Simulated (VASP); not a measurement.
# Pb2Se (P6_3/mmc) in VASP: single point with r2SCAN

Aim: the single point of Pb2Se with r2SCAN.

All numbers are computed with VASP 6.6.1; they aren't measurements. Logs are shortened: lines on timing, memory, paths and dates and some standing lists are left out, and cuts for length are marked.

## 1. The cell of the first run

Symmetry: P6_3/mmc, No. 194, hexagonal system. Conventional cell: a = 3.893 Å, b = 3.893 Å, c = 13.522 Å, α = 90.00°, β = 90.00°, γ = 120.00°. Pb (site symmetry 3m) has 3 Se at 3.03 Å and 10 Pb at 3.52 to 4.05 Å within 4.1 Å. Within 4.0 Å of Se (site symmetry -6m2) lie 6 Pb at 3.03 Å and 6 Se at 3.89 Å.

## 2. Single point, r2SCAN

Contents of POSCAR:

```
Pb2Se
1.0
    3.8926588110      0.0000000000      0.0000000000
   -1.9463294055      3.3711414186      0.0000000000
    0.0000000000      0.0000000000     13.5219948448
Pb Se
4 2
Direct
    0.3333333333      0.6666666667      0.6001257463
    0.6666666667      0.3333333333      0.1001257463
    0.3333333333      0.6666666667      0.8998742537
    0.6666666667      0.3333333333      0.3998742537
    0.3333333333      0.6666666667      0.2500000000
    0.6666666667      0.3333333333      0.7500000000
```

Contents of INCAR.step1:

```
SYSTEM = Pb2Se
PREC = Accurate ; ENCUT = 520
ISMEAR = 0 ; SIGMA = 0.1
LREAL = .FALSE. ; LASPH = .TRUE.
NELM = 60 ; NBANDS = 43
GGA = PE ; ALGO = Normal
EDIFF = 1E-4 ; LWAVE = .TRUE.
LCHARG = .FALSE.
```

Contents of INCAR.step2:

```
SYSTEM = Pb2Se
PREC = Accurate ; ENCUT = 520
EDIFF = 1E-6 ; ISMEAR = 0
SIGMA = 0.1 ; LREAL = .FALSE.
LASPH = .TRUE. ; NELM = 60
ALGO = Normal ; ISIF = 2
LWAVE = .FALSE. ; LCHARG = .TRUE.
METAGGA = R2SCAN ; LMIXTAU = .TRUE.
LELF = .TRUE. ; LVHAR = .TRUE.
NBANDS = 43 ; ISTART = 1
```

Contents of KPOINTS:

```
Automatic mesh
0
G
  12 12 4
  0 0 0
```

Potentials or basis: VASP PAW PBE potentials, release 64 (Pb_d, Se).

Started as:

```bash
$ cat potpaw_PBE.64/Pb_d/POTCAR potpaw_PBE.64/Se/POTCAR > POTCAR
$ cp INCAR.step1 INCAR
$ mpirun -np 1 vasp_std > vasp.out
$ cp INCAR.step2 INCAR
$ mpirun -np 1 vasp_std > vasp.out
```

OUTCAR:

```text
SYSTEM = Pb2Se
   PREC = Accurate
   ENCUT = 520
   EDIFF = 1E-6
   ISMEAR = 0
   LREAL = .FALSE.
   LASPH = .TRUE.
   NELM = 60
   ISIF = 2
   METAGGA = R2SCAN
   ISTART = 1

 ion  position               nearest neighbor table
   1  0.333  0.667  0.600-   6 3.03   6 3.03   6 3.03   4 3.52   4 3.52   4 3.52   3 4.05
   2  0.667  0.333  0.100-   5 3.03   5 3.03   5 3.03   3 3.52   3 3.52   3 3.52   4 4.05
   3  0.333  0.667  0.900-   6 3.03   6 3.03   6 3.03   2 3.52   2 3.52   2 3.52   1 4.05
   4  0.667  0.333  0.400-   5 3.03   5 3.03   5 3.03   1 3.52   1 3.52   1 3.52   2 4.05
   5  0.333  0.667  0.250-   2 3.03   4 3.03   2 3.03   4 3.03   2 3.03   4 3.03
   6  0.667  0.333  0.750-   1 3.03   3 3.03   1 3.03   3 3.03   1 3.03   3 3.03

  LATTYP: Found a hexagonal cell.
 ALAT       =     3.8926588110
 C/A-ratio  =     3.4737169378

  Lattice vectors:

 A1 = (   3.8926588110,   0.0000000000,   0.0000000000)
 A2 = (  -1.9463294055,   3.3711414186,   0.0000000000)
 A3 = (   0.0000000000,   0.0000000000,  13.5219948448)

Analysis of symmetry for initial positions (statically):
=====================================================================
 Subroutine PRICEL returns:
 Original cell was already a primitive cell.

 Routine SETGRP: Setting up the symmetry group for a
 hexagonal supercell.

 Subroutine GETGRP returns: Found 24 space group operations
 (whereof 12 operations were pure point group operations)
 out of a pool of 24 trial point group operations.

The static configuration has the point symmetry D_3d.
 The point group associated with its full space group is D_6h.

Analysis of symmetry for dynamics (positions and initial velocities):
=====================================================================
 Subroutine PRICEL returns:
 Original cell was already a primitive cell.

 Routine SETGRP: Setting up the symmetry group for a
 hexagonal supercell.

 Subroutine GETGRP returns: Found 24 space group operations
 (whereof 12 operations were pure point group operations)
 out of a pool of 24 trial point group operations.

The dynamic configuration has the point symmetry D_3d.
 The point group associated with its full space group is D_6h.

 Subroutine INISYM returns: Found 24 space group operations
 (whereof 12 operations are pure point group operations),
 and found     1 'primitive' translations

----------------------------------------------------------------------------------------

                                     Primitive cell

  volume of cell :     177.4451

  direct lattice vectors                    reciprocal lattice vectors
     3.892658811  0.000000000  0.000000000     0.256893822  0.148317717  0.000000000
    -1.946329405  3.371141419  0.000000000     0.000000000  0.296635435  0.000000000
     0.000000000  0.000000000 13.521994845     0.000000000  0.000000000  0.073953585

  length of vectors
     3.892658811  3.892658811 13.521994845     0.296635435  0.296635435  0.073953585

  position of ions in fractional coordinates (direct lattice)
     0.333333333  0.666666667  0.600125746
     0.666666667  0.333333333  0.100125746
     0.333333333  0.666666667  0.899874254
     0.666666667  0.333333333  0.399874254
     0.333333333  0.666666667  0.250000000
     0.666666667  0.333333333  0.750000000

  ion indices of the primitive-cell ions
   primitive index   ion index
                 1           1
                 2           2
                 3           3
                 4           4
                 5           5
                 6           6

----------------------------------------------------------------------------------------

 KPOINTS: Automatic mesh

Automatic generation of k-mesh.
 Grid dimensions read from file:
 generate k-points for:   12   12    4

 Generating k-lattice:

  Cartesian coordinates                     Fractional coordinates (reciprocal lattice)
     0.021407819  0.012359810  0.000000000     0.083333333  0.000000000  0.000000000
     0.000000000  0.024719620  0.000000000     0.000000000  0.083333333  0.000000000
     0.000000000  0.000000000  0.018488396     0.000000000  0.000000000  0.250000000

  Length of vectors
     0.024719620  0.024719620  0.018488396

  Shift w.r.t. Gamma in fractional coordinates (k-lattice)
     0.000000000  0.000000000  0.000000000

 Subroutine IBZKPT returns following result:
 ===========================================

 Found     57 irreducible k-points:

 Following reciprocal coordinates:
            Coordinates               Weight
  0.000000  0.000000  0.000000      1.000000
  0.083333 -0.000000  0.000000      6.000000
  0.166667  0.000000  0.000000      6.000000
  0.250000  0.000000  0.000000      6.000000
  0.333333  0.000000  0.000000      6.000000
  0.416667  0.000000  0.000000      6.000000
[... 16 lines left out ...]
  0.250000  0.000000  0.250000     12.000000
  0.333333  0.000000  0.250000     12.000000
 [... further k-points ...]
   k-points           NKPTS =     57   k-points in BZ     NKDIM =     57   number of bands    NBANDS=     43
   number of dos      NEDOS =    301   number of ions     NIONS =      6
   total plane-waves  NPLWV =  97200
   dimension x,y,z NGX =    30 NGY =   30 NGZ =  108
   dimension x,y,z NGXF=    60 NGYF=   60 NGZF=  216
   ions per type =               4   2
   NGX,Y,Z   is equivalent  to a cutoff of  12.81, 12.81, 13.28 a.u.
   NGXF,Y,Z  is equivalent  to a cutoff of  25.62, 25.62, 26.56 a.u.
 SYSTEM =  Pb2Se
   PREC   = accura    normal or accurate (medium, high low for compatibility)
   ISTART =      1    job   : 0-new  1-cont  2-samecut
   ICHARG =      0    charge: 1-file 2-atom 10-const
   ISPIN  =      1    spin polarized calculation?
   LNONCOLLINEAR =      F non collinear calculations
   LSORBIT =      F    spin-orbit coupling
   LASPH  =      T    aspherical Exc in radial PAW
   ENCUT  =  520.0 eV  38.22 Ry    6.18 a.u.   7.24  7.24 25.14*2*pi/ulx,y,z
   NELM   =     60;   NELMIN=  2; NELMDL=  0     # of ELM steps
   EDIFF  = 0.1E-05   stopping-criterion for ELM
   LREAL  =      F    real-space projection
   EDIFFG = 0.1E-04   stopping-criterion for IOM
   NSW    =      0    number of steps for IOM
   IBRION =     -1    ionic relax: 0-MD 1-quasi-New 2-CG
   NFREE  =      0    steps in history (QN), initial steepest desc. (CG)
   ISIF   =      2    stress and relaxation
   ISYM   =      2    0-nonsym 1-usesym 2-fastsym
   POTIM  = 0.5000    time-step for ionic-motion
   TEBEG  =    0.0;   TEEND  =   0.0 temperature during run
   PSTRESS=    0.0 pullay stress
   NELECT =      68.0000    total number of electrons
   NUPDOWN=      -1.0000    fix difference up-down
   EMIN   =  10.00;   EMAX   =-10.00  energy-range for DOS
   EFERMI =   0.00;   METHOD = LEGACY
   ISMEAR =     0;   SIGMA  =   0.10  broadening in eV -4-tet -1-fermi 0-gaus
   EFERMI_NEDOS =   21; number of points for ismear=-14 and -15
   IALGO  =     38    algorithm
   IMIX   =      4    mixing-type and parameters
     AMIX     =   0.40;   BMIX     =  1.00
     AMIX_MAG =   1.60;   BMIX_MAG =  1.00
  volume/ion in A,a.u.               =      29.57       199.58
  Fermi-wavevector in a.u.,A,eV,Ry     =   1.189113  2.247098 19.238497  1.413990
  Thomas-Fermi vector in A             =   2.325227
   LORBIT       =      0    0 simple, 1 ext, 2 COOP (PROOUT), +10 PAW based schemes
   METAGGA = R2SCAN    functional components
   LHFCALC =     F    Hartree Fock is set to
   AEXX    =    0.0000 exact exchange contribution
   IVDW    =     0    specifies the selected vdW correction
   LEPSILON=     F    determine dielectric tensor
   LRPA    =     F    only Hartree local field effects (RPA)
 non-spin polarized calculation
 Gauss-broadening in eV      SIGMA  =   0.10
  energy-cutoff  :      520.00
  volume of cell :      177.45
 maximum number of plane-waves:      4833
 NGX is ok and might be reduce to    30

 number of electron      67.9999995 magnetization

 Free energy of the ion-electron system (eV)
  ---------------------------------------------------
  ext. energy  EPLUGINS =         0.00000000
  ---------------------------------------------------
  free energy    TOTEN  =      -254.86879014 eV

  energy without entropy =     -254.86235453  energy(sigma->0) =     -254.86557233

 E-fermi :   5.9893     XC(G=0): -10.3306

 val. band max:        5.9302891019   @ k =   0.4167   0.0000   0.2500
 cond. band min:       6.0828059648   @ k =   0.3333   0.2500   0.0000
 fundamental gap:      0.1525168629
 Fermi energy:         5.9893058624

 k-point     1 :       0.0000    0.0000    0.0000
  band No.  band energies     occupation
      1     -11.9536      2.00000
      2     -11.9490      2.00000
      3     -11.9490      2.00000
      4     -11.9433      2.00000
      5     -11.9433      2.00000
      6     -11.9375      2.00000
[... 35 lines left out ...]
     42      10.5985      0.00000
     43      10.5985      0.00000

 k-point     2 :       0.0833   -0.0000    0.0000
  band No.  band energies     occupation
      1     -11.9666      2.00000
      2     -11.9498      2.00000
      3     -11.9466      2.00000
      4     -11.9438      2.00000
      5     -11.9403      2.00000
      6     -11.9331      2.00000
[... 35 lines left out ...]
     42      10.5230      0.00000
     43      10.6478      0.00000

 k-point     3 :       0.1667    0.0000    0.0000
  band No.  band energies     occupation
      1     -11.9805      2.00000
      2     -11.9599      2.00000
      3     -11.9591      2.00000
      4     -11.9432      2.00000
      5     -11.9399      2.00000
      6     -11.9345      2.00000
[... 35 lines left out ...]
     42      10.4439      0.00000
     43      10.8450      0.00000

 k-point     4 :       0.2500    0.0000    0.0000
  band No.  band energies     occupation
      1     -11.9947      2.00000
      2     -11.9814      2.00000
      3     -11.9700      2.00000
      4     -11.9489      2.00000
      5     -11.9443      2.00000
      6     -11.9323      2.00000
[... 863 lines left out ...]
     42      10.6217      0.00000
     43      10.7815      0.00000

 k-point    23 :       0.2500    0.0000    0.2500
  band No.  band energies     occupation
      1     -11.9920      2.00000
      2     -11.9818      2.00000
      3     -11.9698      2.00000
      4     -11.9551      2.00000
      5     -11.9427      2.00000
      6     -11.9342      2.00000
[... 35 lines left out ...]
     42      10.4102      0.00000
     43      10.6335      0.00000

 k-point    24 :       0.3333    0.0000    0.2500
  band No.  band energies     occupation
      1     -12.0107      2.00000
      2     -11.9961      2.00000
      3     -11.9806      2.00000
      4     -11.9703      2.00000
      5     -11.9472      2.00000
      6     -11.9368      2.00000
[... 35 lines left out ...]
     42       9.8337      0.00000
     43      10.3798      0.00000

 [... further k-points ...]
[... 5 lines left out ...]
  --------------------------------------------------------------------------------------
  -------------------------------------------------------------------------------------
  Total       -0.0099807     -0.0099807      0.0344604      0.0000000      0.0000000      0.0000000
  in kB       -0.0901170     -0.0901170      0.3111480      0.0000000      0.0000000      0.0000000
  external PRESSURE =       0.0436380 kB  Pullay stress =       0.0000000 kB

 VOLUME and BASIS-vectors are now :
 -----------------------------------------------------------------------------
  energy-cutoff  :      520.00
  volume of cell :      177.45
      direct lattice vectors                 reciprocal lattice vectors
     3.892658811  0.000000000  0.000000000     0.256893822  0.148317717  0.000000000
    -1.946329405  3.371141419  0.000000000     0.000000000  0.296635435  0.000000000
     0.000000000  0.000000000 13.521994845     0.000000000  0.000000000  0.073953585

 POSITION                                       TOTAL-FORCE (eV/Angst)
 -----------------------------------------------------------------------------------
     -0.00000      2.24743      8.11490        -0.000000     -0.000000     -0.006702
      1.94633      1.12371      1.35390         0.000000      0.000000     -0.006702
     -0.00000      2.24743     12.16810        -0.000000     -0.000000      0.006702
      1.94633      1.12371      5.40710         0.000000      0.000000      0.006702
     -0.00000      2.24743      3.38050         0.000000     -0.000000     -0.000000
      1.94633      1.12371     10.14150        -0.000000      0.000000     -0.000000
 -----------------------------------------------------------------------------------
    total drift:                               -0.000000      0.000000      0.000000

  FREE ENERGIE OF THE ION-ELECTRON SYSTEM (eV)
  ---------------------------------------------------
  free  energy   TOTEN  =      -254.8687901402 eV

  energy  without entropy=     -254.8623545291  energy(sigma->0) =     -254.86557233
```

Wall time 18 min (1 thread of Intel Xeon 6975P-C (Granite Rapids), shared host); peak memory 0.56 GiB.

What came out:

```
Free energy            : -254.8688 eV
Pressure               : 0.0 GPa
Largest force          : 0.007 eV/Å
Band gap on the k mesh : zero (bands 34 and 35 overlap by 3.85 eV)
```

Forces in eV/Å, atoms in the order of the input:
```
Pb   0.000  0.000 -0.007
Pb   0.000  0.000 -0.007
Pb   0.000  0.000  0.007
Pb   0.000  0.000  0.007
Se   0.000  0.000  0.000
Se   0.000  0.000  0.000
```

Caveat: the PAW data sets were made with another functional, which shifts forces and pressure a little; spin-orbit coupling is left out, which moves the levels of the heavy elements.

The gap in the log of VASP goes by the Fermi energy; the results here count the filled bands.